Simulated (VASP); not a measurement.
# SnB17N18 (a cell with a defect) in VASP: single point with PBE

Aim: the single point of SnB17N18 (a cell with a defect) with PBE.

All numbers are computed with VASP 6.6.1; they aren't measurements. Logs are shortened: lines on timing, memory, paths and dates and some standing lists are left out, and cuts for length are marked.

### 1 The cell of the first run

The cell holds a defect, 36 atoms: a = 7.465 Å, b = 7.465 Å, c = 6.495 Å, α = 90.00°, β = 90.00°, γ = 120.00°.

### 2 Single point, PBE

INCAR

```
SYSTEM = SnB17N18
PREC = Accurate
ENCUT = 520
EDIFF = 1E-6
ISMEAR = -1
SIGMA = 0.01
LREAL = Auto
LASPH = .True.
NELM = 100
ALGO = Normal
ISIF = 2
LWAVE = .False.
LCHARG = .False.
GGA = PE
NBANDS = 102
NELECT = 154.0
```

KPOINTS

```
Automatic mesh
0
Gamma
  2 2 2
  0.5 0.5 0.5
```

POSCAR

```
SnB17N18
1.0
    7.4650312844      0.0000000000      0.0000000000
   -3.7325156422      6.4649067324      0.0000000000
    0.0000000000      0.0000000000      6.4954828762
B N Sn
17 18 1
Direct
    0.1051940209      0.2094745359      0.2430496898
    0.2230746396      0.1188361377      0.7965516350
    0.1068206370      0.5439394829      0.2421259798
    0.2221504064      0.4594983706      0.7647012223
    0.1062166061      0.8754868906      0.2484708681
    0.2292906243      0.7909791101      0.8079768941
    0.4360232057      0.2028392780      0.2358530929
    0.5626965926      0.1187175073      0.7996075319
    0.4360488038      0.5464022935      0.2326888792
    0.4387131372      0.8753259689      0.2481971267
    0.5589083098      0.7945232149      0.7439786327
    0.7737084354      0.2095009590      0.2433505652
    0.8942925283      0.1216618050      0.7572304958
    0.7800690853      0.5467100762      0.2319109605
    0.9053037063      0.4596494133      0.7671389558
    0.7733385674      0.8771291534      0.2374477976
    0.9026704203      0.7949033845      0.7455539537
    0.1175672461      0.2342928682      0.7631177245
    0.2164747739      0.0987151691      0.2495298210
    0.1190397607      0.5683823590      0.8187301419
    0.2167989033      0.4322327617      0.2392964575
    0.1159378406      0.9001634729      0.8031390948
    0.2170065947      0.7656922013      0.2560820496
    0.4432267756      0.2197783779      0.8145557584
    0.5505568558      0.0985642510      0.2493308232
    0.4266869234      0.5842411514      0.6921526362
    0.5505051367      0.4322263053      0.2516056698
    0.4524545016      0.8999247299      0.8027242316
    0.5503523552      0.7657451630      0.2355561213
    0.7843212591      0.2342810392      0.7668911030
    0.8836084248      0.0988995969      0.2444021179
    0.8261824975      0.5848763574      0.6970725123
    0.8837843097      0.4321738942      0.2390059330
    0.7833253344      0.8991406138      0.7379797645
    0.8839729974      0.7659888178      0.2353276354
    0.5476470607      0.4253834978      0.5902226189
```

Potentials or basis: VASP PAW PBE potentials, release 64 (B, N, Sn_d).

Run with:

```console
$ cat potpaw_PBE.64/B/POTCAR potpaw_PBE.64/N/POTCAR potpaw_PBE.64/Sn_d/POTCAR > POTCAR
$ mpirun -np 1 vasp_std > vasp.out
```

OUTCAR:

```text
SYSTEM = SnB17N18
   PREC = Accurate
   ENCUT = 520
   EDIFF = 1E-6
   ISMEAR = -1
   LREAL = Auto
   LASPH = .True.
   NELM = 100
   ISIF = 2
   GGA = PE
   NELECT = 154.0

 ion  position               nearest neighbor table
   1  0.105  0.209  0.243-  31 1.43  19 1.44  21 1.44
   2  0.223  0.119  0.797-  22 1.41  24 1.43  18 1.45  36 2.71
   3  0.107  0.544  0.242-  21 1.43  23 1.44  33 1.44
   4  0.222  0.459  0.765-  26 1.41  20 1.41  18 1.46  36 2.81
   5  0.106  0.875  0.248-  23 1.43  35 1.44  19 1.44
   6  0.229  0.791  0.808-  22 1.44  20 1.44  28 1.44
   7  0.436  0.203  0.236-  25 1.42  19 1.42  27 1.49  36 2.71
   8  0.563  0.119  0.800-  28 1.41  24 1.43  30 1.45  36 2.71
   9  0.436  0.546  0.233-  21 1.42  29 1.42  27 1.48  36 2.77
  10  0.439  0.875  0.248-  29 1.43  23 1.43  25 1.44
  11  0.559  0.795  0.744-  26 1.42  28 1.42  34 1.45  36 2.89
  12  0.774  0.210  0.243-  31 1.43  33 1.44  25 1.44
  13  0.894  0.122  0.757-  30 1.44  18 1.44  34 1.44
  14  0.780  0.547  0.232-  33 1.41  35 1.42  27 1.49  36 2.77
  15  0.905  0.460  0.767-  32 1.41  20 1.42  30 1.46  36 2.80
  16  0.773  0.877  0.237-  35 1.43  31 1.43  29 1.44
  17  0.903  0.795  0.746-  32 1.41  22 1.43  34 1.45  36 2.89
  18  0.118  0.234  0.763-  13 1.44   2 1.45   4 1.46
  19  0.216  0.099  0.250-   7 1.42   1 1.44   5 1.44
  20  0.119  0.568  0.819-   4 1.41  15 1.42   6 1.44
  21  0.217  0.432  0.239-   9 1.42   3 1.43   1 1.44
  22  0.116  0.900  0.803-   2 1.41  17 1.43   6 1.44
  23  0.217  0.766  0.256-   5 1.43  10 1.43   3 1.44
  24  0.443  0.220  0.815-   2 1.43   8 1.43  36 1.97
  25  0.551  0.099  0.249-   7 1.42  12 1.44  10 1.44
  26  0.427  0.584  0.692-   4 1.41  11 1.42  36 1.93
  27  0.551  0.432  0.252-   9 1.48   7 1.49  14 1.49  36 2.20
  28  0.452  0.900  0.803-   8 1.41  11 1.42   6 1.44
  29  0.550  0.766  0.236-   9 1.42  10 1.43  16 1.44
  30  0.784  0.234  0.767-  13 1.44   8 1.45  15 1.46
  31  0.884  0.099  0.244-  12 1.43   1 1.43  16 1.43
  32  0.826  0.585  0.697-  15 1.41  17 1.41  36 1.94
  33  0.884  0.432  0.239-  14 1.41  12 1.44   3 1.44
  34  0.783  0.899  0.738-  13 1.44  17 1.45  11 1.45
  35  0.884  0.766  0.235-  14 1.42  16 1.43   5 1.44
  36  0.548  0.425  0.590-  26 1.93  32 1.94  24 1.97  27 2.20   2 2.71   8 2.71   7 2.71   9 2.77
                            14 2.77  15 2.80   4 2.81  17 2.89  11 2.89

  LATTYP: Found a hexagonal cell.
 ALAT       =     7.4650312844
 C/A-ratio  =     0.8701213202

  Lattice vectors:

 A1 = (   7.4650312844,   0.0000000000,   0.0000000000)
 A2 = (  -3.7325156422,   6.4649067324,   0.0000000000)
 A3 = (   0.0000000000,   0.0000000000,   6.4954828762)

Analysis of symmetry for initial positions (statically):
=====================================================================
 Subroutine PRICEL returns:
 Original cell was already a primitive cell.

 Routine SETGRP: Setting up the symmetry group for a
 hexagonal supercell.

 Subroutine GETGRP returns: Found  1 space group operations
 (whereof  1 operations were pure point group operations)
 out of a pool of 24 trial point group operations.

The static configuration has the point symmetry C_1 .

Analysis of symmetry for dynamics (positions and initial velocities):
=====================================================================
 Subroutine PRICEL returns:
 Original cell was already a primitive cell.

 Routine SETGRP: Setting up the symmetry group for a
 hexagonal supercell.

 Subroutine GETGRP returns: Found  1 space group operations
 (whereof  1 operations were pure point group operations)
 out of a pool of 24 trial point group operations.

The dynamic configuration has the point symmetry C_1 .

 Subroutine INISYM returns: Found  1 space group operations
 (whereof  1 operations are pure point group operations),
 and found     1 'primitive' translations

----------------------------------------------------------------------------------------

                                     Primitive cell

  volume of cell :     313.4768

  direct lattice vectors                    reciprocal lattice vectors
     7.465031284  0.000000000  0.000000000     0.133957911  0.077340636  0.000000000
    -3.732515642  6.464906732  0.000000000     0.000000000  0.154681273  0.000000000
     0.000000000  0.000000000  6.495482876     0.000000000  0.000000000  0.153953142

  length of vectors
[... 80 lines left out ...]

 KPOINTS: Automatic mesh

Automatic generation of k-mesh.
 Grid dimensions read from file:
 generate k-points for:    2    2    2

 Generating k-lattice:

  Cartesian coordinates                     Fractional coordinates (reciprocal lattice)
     0.066978956  0.038670318  0.000000000     0.500000000 -0.000000000  0.000000000
     0.000000000  0.077340636  0.000000000     0.000000000  0.500000000  0.000000000
     0.000000000  0.000000000  0.076976571     0.000000000  0.000000000  0.500000000

  Length of vectors
     0.077340636  0.077340636  0.076976571

  Shift w.r.t. Gamma in fractional coordinates (k-lattice)
     0.500000000  0.500000000  0.500000000

 Subroutine IBZKPT returns following result:
 ===========================================

 Found     12 irreducible k-points:

 Following reciprocal coordinates:
            Coordinates               Weight
  0.250000  0.250000  0.250000      2.000000
 -0.250000  0.500000  0.250000      2.000000
  0.500000  0.250000  0.250000      2.000000
 -0.250000 -0.250000  0.250000      2.000000
  0.250000  0.500000  0.250000      2.000000
  0.500000 -0.250000  0.250000      2.000000
 -0.250000  0.250000  0.250000      2.000000
 -0.250000 -0.000000  0.250000      2.000000
  0.000000 -0.250000  0.250000      2.000000
  0.250000 -0.250000  0.250000      2.000000
  0.250000  0.000000  0.250000      2.000000
  0.000000  0.250000  0.250000      2.000000
   k-points           NKPTS =     12   k-points in BZ     NKDIM =     12   number of bands    NBANDS=    102
   number of dos      NEDOS =    301   number of ions     NIONS =     36
   total plane-waves  NPLWV = 150528
   dimension x,y,z NGX =    56 NGY =   56 NGZ =   48
   dimension x,y,z NGXF=   112 NGYF=  112 NGZF=   96
   ions per type =              17  18   1
   NGX,Y,Z   is equivalent  to a cutoff of  12.47, 12.47, 12.29 a.u.
   NGXF,Y,Z  is equivalent  to a cutoff of  24.94, 24.94, 24.57 a.u.
 SYSTEM =  SnB17N18
   PREC   = accura    normal or accurate (medium, high low for compatibility)
   ISTART =      0    job   : 0-new  1-cont  2-samecut
   ICHARG =      2    charge: 1-file 2-atom 10-const
   ISPIN  =      1    spin polarized calculation?
   LNONCOLLINEAR =      F non collinear calculations
   LSORBIT =      F    spin-orbit coupling
   LASPH  =      T    aspherical Exc in radial PAW
   ENCUT  =  520.0 eV  38.22 Ry    6.18 a.u.  13.88 13.88 12.08*2*pi/ulx,y,z
   NELM   =    100;   NELMIN=  2; NELMDL= -5     # of ELM steps
   EDIFF  = 0.1E-05   stopping-criterion for ELM
   LREAL  =      T    real-space projection
   EDIFFG = 0.1E-04   stopping-criterion for IOM
   NSW    =      0    number of steps for IOM
   IBRION =     -1    ionic relax: 0-MD 1-quasi-New 2-CG
   NFREE  =      0    steps in history (QN), initial steepest desc. (CG)
   ISIF   =      2    stress and relaxation
   ISYM   =      2    0-nonsym 1-usesym 2-fastsym
   POTIM  = 0.5000    time-step for ionic-motion
   TEBEG  =    0.0;   TEEND  =   0.0 temperature during run
   PSTRESS=    0.0 pullay stress
   NELECT =     154.0000    total number of electrons
   NUPDOWN=      -1.0000    fix difference up-down
   EMIN   =  10.00;   EMAX   =-10.00  energy-range for DOS
   EFERMI =   0.00;   METHOD = LEGACY
   ISMEAR =    -1;   SIGMA  =   0.01  broadening in eV -4-tet -1-fermi 0-gaus
   EFERMI_NEDOS =   21; number of points for ismear=-14 and -15
   IALGO  =     38    algorithm
   IMIX   =      4    mixing-type and parameters
     AMIX     =   0.40;   BMIX     =  1.00
     AMIX_MAG =   1.60;   BMIX_MAG =  1.00
  volume/ion in A,a.u.               =       8.71        58.76
  Fermi-wavevector in a.u.,A,eV,Ry     =   1.291754  2.441062 22.703083  1.668629
  Thomas-Fermi vector in A             =   2.423505
   LORBIT       =      0    0 simple, 1 ext, 2 COOP (PROOUT), +10 PAW based schemes
   GGA     = PE    functional components
   LHFCALC =     F    Hartree Fock is set to
   AEXX    =    0.0000 exact exchange contribution
   IVDW    =     0    specifies the selected vdW correction
   LEPSILON=     F    determine dielectric tensor
   LRPA    =     F    only Hartree local field effects (RPA)
 non-spin polarized calculation
  energy-cutoff  :      520.00
  volume of cell :      313.48
 maximum number of plane-waves:      8452
   NGX = 27   NGY = 27   NGZ = 25

 number of electron     154.0000003 magnetization

 Free energy of the ion-electron system (eV)
  ---------------------------------------------------
  ext. energy  EPLUGINS =         0.00000000
  ---------------------------------------------------
  free energy    TOTEN  =      -310.30135949 eV

  energy without entropy =     -310.30135949  energy(sigma->0) =     -310.30135949

 E-fermi :   3.8278     XC(G=0): -10.4810

 val. band max:        3.5473631193   @ k =   0.2500  -0.2500   0.2500
 cond. band min:       6.0855262550   @ k =   0.0000  -0.2500   0.2500
 fundamental gap:      2.5381631356
 Fermi energy:         3.8277828066

 k-point     1 :       0.2500    0.2500    0.2500
  band No.  band energies     occupation
      1     -17.5412      2.00000
      2     -17.5361      2.00000
      3     -17.2807      2.00000
      4     -17.1837      2.00000
      5     -17.1400      2.00000
      6     -14.6332      2.00000
[... 1093 lines left out ...]
     88       9.9897      0.00000
     89      10.4971      0.00000
 [bands above 89 left out]

------------------------ aborting loop because EDIFF is reached ----------------------------------------

  FORCE on cell =-STRESS in cart. coord.  units (eV):
  Direction    XX          YY          ZZ          XY          YZ          ZX
  --------------------------------------------------------------------------------------
  -------------------------------------------------------------------------------------
  Total       28.8743219     28.2127353      4.2243168     -0.6399814      0.5012934     -0.0274970
  in kB      147.5764428    144.1950785     21.5904514     -3.2709403      2.5621070     -0.1405371
  external PRESSURE =     104.4539909 kB  Pullay stress =       0.0000000 kB

 VOLUME and BASIS-vectors are now :
 -----------------------------------------------------------------------------
  energy-cutoff  :      520.00
  volume of cell :      313.48
      direct lattice vectors                 reciprocal lattice vectors
     7.465031284  0.000000000  0.000000000     0.133957911  0.077340636  0.000000000
    -3.732515642  6.464906732  0.000000000     0.000000000  0.154681273  0.000000000
     0.000000000  0.000000000  6.495482876     0.000000000  0.000000000  0.153953142

 POSITION                                       TOTAL-FORCE (eV/Angst)
 -----------------------------------------------------------------------------------
      0.00341      1.35423      1.57873        -0.183107      0.130526      0.016428
      1.22170      0.76826      5.17399         0.002730     -0.143693      0.100532
     -1.23284      3.51652      1.57273        -0.214700      0.117312      0.004913
     -0.05673      2.97061      4.96710         0.210657     -0.062921     -0.121721
     -2.47486      5.65994      1.61394        -0.169673      0.115128     -0.042291
     -1.24068      5.11361      5.24820         0.122126     -0.115155      0.055690
[... 28 lines left out ...]
      3.73982      4.95205      1.52857         0.168666     -0.123727     -0.000737
      2.50045      2.75006      3.83378         0.068055      0.022086      0.130024
 -----------------------------------------------------------------------------------
    total drift:                                0.018309      0.016431      0.005581

  FREE ENERGIE OF THE ION-ELECTRON SYSTEM (eV)
  ---------------------------------------------------
  free  energy   TOTEN  =      -310.3013594945 eV

  energy  without entropy=     -310.3013594945  energy(sigma->0) =     -310.30135949
```

Run time: 24 min. Hardware: 1 thread of Intel Xeon Platinum 8259CL at 2.50GHz (Skylake/Cascade Lake), shared host; peak memory 0.52 GiB.

What came out:

| Item | Value |
| --- | --- |
| Free energy | -310.3014 eV |
| Largest force | 0.260 eV/Å |

Forces in eV/Å, atoms in the order of the input:
```
B   -0.183  0.131  0.016
B    0.003 -0.144  0.101
B   -0.215  0.117  0.005
B    0.211 -0.063 -0.122
B   -0.170  0.115 -0.042
B    0.122 -0.115  0.056
B   -0.131  0.056  0.006
B    0.116 -0.105 -0.041
B   -0.187  0.110 -0.041
B   -0.188  0.104  0.000
B    0.119 -0.152 -0.104
B   -0.175  0.110 -0.027
B    0.089 -0.087  0.030
B   -0.136  0.086  0.003
B    0.121 -0.078  0.040
B   -0.206  0.116  0.005
B    0.194 -0.010 -0.021
N   -0.029  0.044  0.007
N    0.180 -0.100 -0.013
N   -0.230  0.121  0.006
N    0.210 -0.137 -0.025
N   -0.190  0.104  0.014
N    0.200 -0.130  0.023
N    0.060  0.198 -0.066
N    0.141 -0.077 -0.005
N   -0.132  0.095  0.075
N    0.104 -0.072  0.016
N   -0.153  0.124  0.095
N    0.195 -0.101 -0.027
N   -0.123  0.112 -0.025
N    0.188 -0.117  0.000
N   -0.153 -0.117 -0.101
N    0.188 -0.086  0.010
N   -0.079  0.050  0.025
N    0.169 -0.124 -0.001
Sn   0.068  0.022  0.130
```

Levels at points of the mesh, in eV from the Fermi level:
```csv
k point,band 75,band 76,band 77,band 78,band 79,band 80
"(0.25, 0.25, 0.25)",-0.79,-0.64,-0.47,2.30,3.61,3.91
```

Caveat: the cell carries a net charge on a neutralising background, which shifts energy and pressure; the cell is charged against a uniform background, so pressure and absolute levels hang on convention; spin-orbit coupling is left out, which moves the levels of the heavy elements.
